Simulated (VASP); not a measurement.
Wanted: the native input for a VASP 6.6.1 run.

```
Task                   : single point
Functional             : LDA
Potentials or basis    : VASP PAW LDA potentials, release 64 (Ga_d, Se, S)
Cutoff                 : 500 eV
k mesh                 : 9 × 9 × 2
Occupations            : gaussian, width 0.05 eV
Spin                   : no spin polarisation
Dipole correction      : no
Further INCAR settings : ALGO = Normal; EDIFF = 1e-06; NBANDS = 48
```

The structure of Ga2SeS lies in POSCAR:

```
Ga2SeS
1.0
    3.6247067120      0.0000000000      0.0000000000
   -1.8123533560      3.1390880939      0.0000000000
    0.0000000000      0.0000000000     15.4838738876
Ga Se S
4 2 2
Direct
    0.2231094948      0.6669265015      0.3201595637
    0.7600250411      0.2993425702      0.6798404363
    0.7719955201      0.3346371326      0.8352664845
    0.2286598984      0.6666737044      0.1647335155
    0.5569560189      0.3329731869      0.3978463794
    0.4578966091      0.6967320691      0.6021536206
    0.4353353935      0.6639602265      0.9021282674
    0.5633322961      0.3333751529      0.0978717326
```

This cell differs from its parent crystal: atoms displaced along a vibrational mode.

One way to write it, as run:

INCAR

```
PREC = Accurate
ENCUT = 500
EDIFF = 1E-6
ISMEAR = 0
SIGMA = 0.05
LREAL = False
LASPH = True
NELM = 120
ALGO = Normal
ISIF = 2
LWAVE = False
LCHARG = False
NBANDS = 48
GGA_COMPAT = False
```

KPOINTS

```
Automatic mesh
0
Gamma
  9 9 2
```

Potentials or basis: VASP PAW LDA potentials, release 64 (Ga_d, Se, S).

Run with:

```sh
$ cat potpaw_LDA.64/Ga_d/POTCAR potpaw_LDA.64/Se/POTCAR potpaw_LDA.64/S/POTCAR > POTCAR
$ mpirun -np 1 vasp_std > vasp.out
```

It gave:

```json
{"Pressure": "0.8 GPa", "Largest force": "1.788 eV/Å", "Band gap on the k mesh": "1.12 eV (least direct gap 1.17 eV)"}
```

Caveat: the cell differs from its parent crystal (atoms displaced along a vibrational mode); an odd mesh through Γ misses points on the zone boundary, where band edges can lie; forces of over 1 eV/Å act on the atoms, so gaps and moduli don't describe the material at rest.

It took 7 min on 1 thread of AMD EPYC 9R45 96-Core Processor (Zen 5) (shared host), peak memory 0.57 GiB.
